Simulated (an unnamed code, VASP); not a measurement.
# Ta3Ru: VASP beside the unnamed code

```
CELL_PARAMETERS angstrom
0.00000 3.17357 3.17357
3.17357 0.00000 3.17357
3.17357 3.17357 0.00000
ATOMIC_POSITIONS crystal
Ta 0.25000 0.25000 0.25000
Ta 0.75000 0.75000 0.75000
Ta 0.50000 0.50000 0.50000
Ru 0.00000 0.00000 0.00000
```

Alike in both runs: functional LDA; k mesh 12 × 12 × 12; occupations fermi-dirac, width 0.15 eV; no spin polarisation.

The unnamed code relaxed the structure, and its values are those at the end. VASP's run is a single point on that final structure, the one shown.

|  | VASP | unnamed code |
| --- | --- | --- |
| version | VASP 6.6.1 | unnamed code |
| potentials or method | VASP PAW LDA potentials, release 64 (Ta_pv, Ru_pv) | scalar-relativistic, plane waves, PAW |
| plane-wave cutoff (eV) | 520 | 420 |
| valence electrons in the cell | 47 | 55 |

```tsv
	VASP	unnamed code	unnamed code less VASP
gap on the k mesh at the Fermi level (eV)	none	none	-
pressure (GPa)	1.0	0.0	-1.01
```

LDA's correlation is that of Perdew and Zunger in VASP and of Perdew and Wang (1992) in the unnamed code. A gap of «none» marks a metal or a gap that the smearing closes. VASP's potentials hold 47 valence electrons a cell and the unnamed code's 55, so a difference there can come from the potentials and not from the codes.

Spin-orbit coupling is off throughout.

Cost of the runs:

- unnamed code: 14 s of wall time on 2 threads of an Arm Neoverse V2, started by `dft run input.yaml --threads 2 --pin off --max-ram 6144MiB --backend cpu --events-out ev --progress --plain --runs-dir out`.

Each time is that of a single run on a host shared with other jobs, which can slow it. The unnamed code's time covers its whole relaxation, of 4 steps. The unnamed code was a development build.
